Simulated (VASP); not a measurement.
# B2As3 (P6_3/mmc) in VASP: single point with PBE

Aim: the single point of B2As3 with PBE.

Everything below comes from runs of VASP 6.6.1. Logs are shortened: lines on timing, memory, paths and dates and some standing lists are left out, and cuts for length are marked.

## 1. The cell of the first run

It takes space group P6_3/mmc (No. 194, hexagonal). The conventional cell has a = 3.331 Å, b = 3.331 Å, c = 16.140 Å, α = 90.00°, β = 90.00°, γ = 120.00°. B (site symmetry 3m) has 6 As at 2.08 to 2.59 Å within 2.8 Å. As (site symmetry -6m2) has 6 B at 2.59 Å and 12 As at 3.17 to 3.33 Å within 3.4 Å. Within 2.8 Å of As (site symmetry 3m) lie 3 B at 2.08 Å.

The cell was generated, and may not be a known phase.

## 2. Single point, PBE

INCAR

```
ALGO = Normal ; EDIFF = 1E-6
ENCUT = 500 ; GGA = PE
GGA_COMPAT = F ; ISIF = 2
ISMEAR = 0 ; LASPH = T
LCHARG = F ; LREAL = F
LWAVE = F ; NBANDS = 32
NELM = 120 ; PREC = Accurate
SIGMA = 0.2
```

KPOINTS

```
k-points
0
Gamma
  5 5 2
```

POSCAR

```
B2As3
1.0
    3.3308715155     -0.0000000024      0.0000000000
   -1.6654357556      2.8846193504      0.0000000000
    0.0000000000      0.0000000000     16.1398806931
B As
4 6
Direct
    0.3333333333      0.6666666667      0.1428045378
    0.6666666667      0.3333333333      0.6428045378
    0.3333333333      0.6666666667      0.3571954622
    0.6666666667      0.3333333333      0.8571954622
    0.0000000000      0.0000000000      0.2500000000
    0.0000000000      0.0000000000      0.7500000000
    0.3333333333      0.6666666667      0.9060474820
    0.6666666667      0.3333333333      0.4060474820
    0.3333333333      0.6666666667      0.5939525180
    0.6666666667      0.3333333333      0.0939525180
```

Potentials or basis: VASP PAW PBE potentials, release 64 (B, As).

The run is started by

```sh
$ cat potpaw_PBE.64/B/POTCAR potpaw_PBE.64/As/POTCAR > POTCAR
$ mpirun -np 1 vasp_std > vasp.out
```

OUTCAR:

```text
EDIFF = 1E-6
   ENCUT = 500
   GGA = PE
   ISIF = 2
   ISMEAR = 0
   LASPH = T
   LREAL = F
   NELM = 120
   PREC = Accurate

 ion  position               nearest neighbor table
   1  0.333  0.667  0.143-  10 2.08  10 2.08  10 2.08
   2  0.667  0.333  0.643-   9 2.08   9 2.08   9 2.08
   3  0.333  0.667  0.357-   8 2.08   8 2.08   8 2.08
   4  0.667  0.333  0.857-   7 2.08   7 2.08   7 2.08
   5  0.000  0.000  0.250-
   6  0.000  0.000  0.750-
   7  0.333  0.667  0.906-   4 2.08   4 2.08   4 2.08
   8  0.667  0.333  0.406-   3 2.08   3 2.08   3 2.08
   9  0.333  0.667  0.594-   2 2.08   2 2.08   2 2.08
  10  0.667  0.333  0.094-   1 2.08   1 2.08   1 2.08

  LATTYP: Found a hexagonal cell.
 ALAT       =     3.3308715155
 C/A-ratio  =     4.8455428611

  Lattice vectors:

 A1 = (   3.3308715155,  -0.0000000024,   0.0000000000)
 A2 = (  -1.6654357556,   2.8846193504,   0.0000000000)
 A3 = (   0.0000000000,   0.0000000000,  16.1398806931)

Analysis of symmetry for initial positions (statically):
=====================================================================
 Subroutine PRICEL returns:
 Original cell was already a primitive cell.

 Routine SETGRP: Setting up the symmetry group for a
 hexagonal supercell.

 Subroutine GETGRP returns: Found 24 space group operations
 (whereof 12 operations were pure point group operations)
 out of a pool of 24 trial point group operations.

The static configuration has the point symmetry D_3d.
 The point group associated with its full space group is D_6h.

Analysis of symmetry for dynamics (positions and initial velocities):
=====================================================================
 Subroutine PRICEL returns:
 Original cell was already a primitive cell.

 Routine SETGRP: Setting up the symmetry group for a
 hexagonal supercell.

 Subroutine GETGRP returns: Found 24 space group operations
 (whereof 12 operations were pure point group operations)
 out of a pool of 24 trial point group operations.

The dynamic configuration has the point symmetry D_3d.
 The point group associated with its full space group is D_6h.

 Subroutine INISYM returns: Found 24 space group operations
 (whereof 12 operations are pure point group operations),
 and found     1 'primitive' translations

[... 100 lines left out ...]
   NFREE  =      0    steps in history (QN), initial steepest desc. (CG)
   ISIF   =      2    stress and relaxation
   ISYM   =      2    0-nonsym 1-usesym 2-fastsym
   POTIM  = 0.5000    time-step for ionic-motion
   TEBEG  =    0.0;   TEEND  =   0.0 temperature during run
   PSTRESS=    0.0 pullay stress
   NELECT =      42.0000    total number of electrons
   NUPDOWN=      -1.0000    fix difference up-down
   EMIN   =  10.00;   EMAX   =-10.00  energy-range for DOS
   EFERMI =   0.00;   METHOD = LEGACY
   ISMEAR =     0;   SIGMA  =   0.20  broadening in eV -4-tet -1-fermi 0-gaus
   EFERMI_NEDOS =   21; number of points for ismear=-14 and -15
   IALGO  =     38    algorithm
   IMIX   =      4    mixing-type and parameters
     AMIX     =   0.40;   BMIX     =  1.00
     AMIX_MAG =   1.60;   BMIX_MAG =  1.00
  volume/ion in A,a.u.               =      15.51       104.65
  Fermi-wavevector in a.u.,A,eV,Ry     =   1.059194  2.001587 15.264279  1.121893
  Thomas-Fermi vector in A             =   2.194531
   LORBIT       =      0    0 simple, 1 ext, 2 COOP (PROOUT), +10 PAW based schemes
   GGA     = PE    functional components
   LHFCALC =     F    Hartree Fock is set to
   AEXX    =    0.0000 exact exchange contribution
   IVDW    =     0    specifies the selected vdW correction
   LEPSILON=     F    determine dielectric tensor
   LRPA    =     F    only Hartree local field effects (RPA)
 non-spin polarized calculation
 Gauss-broadening in eV      SIGMA  =   0.20
  energy-cutoff  :      500.00
  volume of cell :      155.08
 maximum number of plane-waves:      3984
   NGX = 13   NGY = 13   NGZ = 59

 number of electron      42.0000005 magnetization

 Free energy of the ion-electron system (eV)
  ---------------------------------------------------
  ext. energy  EPLUGINS =         0.00000000
  ---------------------------------------------------
  free energy    TOTEN  =       -48.93288086 eV

  energy without entropy =      -48.87179528  energy(sigma->0) =      -48.90233807

 E-fermi :   5.5662     XC(G=0): -10.4577

 val. band max:        5.5116119677   @ k =   0.4000  -0.0000   0.0000
 cond. band min:       5.5826875121   @ k =   0.2000   0.2000   0.5000
 fundamental gap:      0.0710755444
 Fermi energy:         5.5661682433

 k-point     1 :       0.0000    0.0000    0.0000
  band No.  band energies     occupation
      1      -9.5129      2.00000
      2      -9.3594      2.00000
      3      -8.6918      2.00000
      4      -8.3446      2.00000
      5      -6.1968      2.00000
      6      -5.7530      2.00000
[... 339 lines left out ...]
     31      11.3684      0.00000
     32      11.3684      0.00000

------------------------ aborting loop because EDIFF is reached ----------------------------------------

  FORCE on cell =-STRESS in cart. coord.  units (eV):
  Direction    XX          YY          ZZ          XY          YZ          ZX
  --------------------------------------------------------------------------------------
  -------------------------------------------------------------------------------------
  Total        0.5350383      0.5350383      0.2458162      0.0000000      0.0000000      0.0000000
  in kB        5.5277544      5.5277544      2.5396526      0.0000000      0.0000000      0.0000000
  external PRESSURE =       4.5317205 kB  Pullay stress =       0.0000000 kB

 VOLUME and BASIS-vectors are now :
 -----------------------------------------------------------------------------
  energy-cutoff  :      500.00
  volume of cell :      155.08
      direct lattice vectors                 reciprocal lattice vectors
     3.330871516 -0.000000002  0.000000000     0.300221727  0.173333095  0.000000000
    -1.665435756  2.884619350  0.000000000     0.000000000  0.346666190  0.000000000
     0.000000000  0.000000000 16.139880693     0.000000000  0.000000000  0.061958327

 POSITION                                       TOTAL-FORCE (eV/Angst)
 -----------------------------------------------------------------------------------
      0.00000      1.92308      2.30485         0.000000      0.000000      0.049214
      1.66544      0.96154     10.37479        -0.000000      0.000000      0.049214
      0.00000      1.92308      5.76509         0.000000     -0.000000     -0.049214
      1.66544      0.96154     13.83503        -0.000000      0.000000     -0.049214
      0.00000      0.00000      4.03497        -0.000000     -0.000000      0.000000
      0.00000      0.00000     12.10491         0.000000      0.000000      0.000000
      0.00000      1.92308     14.62350         0.000000     -0.000000      0.040700
      1.66544      0.96154      6.55356         0.000000     -0.000000      0.040700
      0.00000      1.92308      9.58632        -0.000000     -0.000000     -0.040700
      1.66544      0.96154      1.51638         0.000000      0.000000     -0.040700
 -----------------------------------------------------------------------------------
    total drift:                               -0.000000      0.000000      0.000000

  FREE ENERGIE OF THE ION-ELECTRON SYSTEM (eV)
  ---------------------------------------------------
  free  energy   TOTEN  =       -48.9328808631 eV

  energy  without entropy=      -48.8717952773  energy(sigma->0) =      -48.90233807
```

OSZICAR:

```text
N       E                     dE             d eps       ncg     rms          rms(c)
DAV:   1     0.140009386083E+03    0.14001E+03   -0.17175E+04   640   0.110E+03
DAV:   2    -0.394872344939E+02   -0.17950E+03   -0.17066E+03   808   0.182E+02
DAV:   3    -0.515017288498E+02   -0.12014E+02   -0.11724E+02   824   0.454E+01
DAV:   4    -0.517019028527E+02   -0.20017E+00   -0.19928E+00   856   0.586E+00
DAV:   5    -0.517048912922E+02   -0.29884E-02   -0.29876E-02   800   0.674E-01    0.102E+01
DAV:   6    -0.489787063744E+02    0.27262E+01   -0.65568E+00   728   0.101E+01    0.452E+00
DAV:   7    -0.489558057143E+02    0.22901E-01   -0.13489E+00   840   0.443E+00    0.206E+00
DAV:   8    -0.489359753307E+02    0.19830E-01   -0.11192E-01   768   0.146E+00    0.413E-01
DAV:   9    -0.489326990174E+02    0.32763E-02   -0.16171E-02   792   0.537E-01    0.113E-01
DAV:  10    -0.489328652154E+02   -0.16620E-03   -0.20027E-03   816   0.175E-01    0.678E-02
DAV:  11    -0.489328755012E+02   -0.10286E-04   -0.26578E-04   808   0.834E-02    0.139E-02
DAV:  12    -0.489328794558E+02   -0.39546E-05   -0.48991E-05   816   0.289E-02    0.723E-03
DAV:  13    -0.489328805465E+02   -0.10907E-05   -0.49764E-06   744   0.103E-02    0.261E-03
DAV:  14    -0.489328808631E+02   -0.31662E-06   -0.39185E-07   432   0.263E-03
   1 F= -.48932881E+02 E0= -.48902338E+02  d E =-.610856E-01
```

stdout:

```text
POSCAR found type information on POSCAR B As
 POSCAR found :  2 types and      10 ions
 scaLAPACK will be used
 LDA part: xc-table for (Slater+PW92), standard interpolation
 POSCAR, INCAR and KPOINTS ok, starting setup
 FFT: planning ... GRIDC
 FFT: planning ... GRID_SOFT
 FFT: planning ... GRID
 WAVECAR not read
 entering main loop
```

Run time: 40 s. Hardware: 1 thread of Intel Xeon (Emerald Rapids), shared host; peak memory 0.25 GiB.

Results:

```
Free energy            : -48.9329 eV
Pressure               : 0.5 GPa
Largest force          : 0.049 eV/Å
Band gap on the k mesh : zero (bands 21 and 22 overlap by 2.55 eV)
```

Forces in eV/Å, atoms in the order of the input:
```
B    0.000  0.000  0.049
B    0.000  0.000  0.049
B    0.000  0.000 -0.049
B    0.000  0.000 -0.049
As   0.000  0.000  0.000
As   0.000  0.000  0.000
As   0.000  0.000  0.041
As   0.000  0.000  0.041
As   0.000  0.000 -0.041
As   0.000  0.000 -0.041
```

Caveat: the k points lie up to 0.44 Å⁻¹ apart, too coarse for converged energies and pressures of a metal; this functional lacks dispersion, which binds layers or chains, so the pressure and a relaxed spacing across them are unreliable.

The gap in the log of VASP goes by the Fermi energy; the results here count the filled bands.